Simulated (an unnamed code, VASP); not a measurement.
# One calculation of B3P2, two programs

```
B P
1.0
     5.99581    0.00000    0.00000
     0.00000    5.99581    0.00000
     0.00000    0.00000    3.19208
B P
6 4
Direct
  0.00000 0.00000 0.00000
  0.50000 0.50000 0.00000
  0.09511 0.59511 0.50000
  0.40489 0.09511 0.50000
  0.90489 0.40489 0.50000
  0.59511 0.90489 0.50000
  0.21977 0.71977 0.00000
  0.28023 0.21977 0.00000
  0.78023 0.28023 0.00000
  0.71977 0.78023 0.00000
```

Alike in both runs: functional PBE; k mesh 4 × 4 × 6; occupations gaussian, width 0.1 eV; no spin polarisation.

The unnamed code relaxed the structure, and its values are those at the end. VASP's run is a single point on that final structure, the one shown.

```csv
,VASP,unnamed code
version,VASP 6.6.1,unnamed code
potentials or method,"VASP PAW PBE potentials, release 64 (B, P)","scalar-relativistic, plane waves, PAW"
plane-wave cutoff (eV),520,420
valence electrons in the cell,38,38
```

```csv
,VASP,unnamed code,unnamed code less VASP
gap on the k mesh at the Fermi level (eV),none,none,-
pressure (GPa),-0.3,-0.1,+0.16
rms of the force components (eV/Å),0.024,0.015,-0.0085
```

A gap of «none» marks a metal or a gap that the smearing closes.

Time and hardware:

- unnamed code: 119 s of wall time on 1 thread of an Arm Neoverse V1, started by `dft run input.yaml --threads 1 --pin off --max-ram 2560MiB --backend cpu --events-out ev --progress --plain --runs-dir out`.

Each time is that of a single run on a shared host, so it is rough. The unnamed code's time covers its whole relaxation, of 16 steps. The unnamed code was a development build. These times show the scale of the cost.
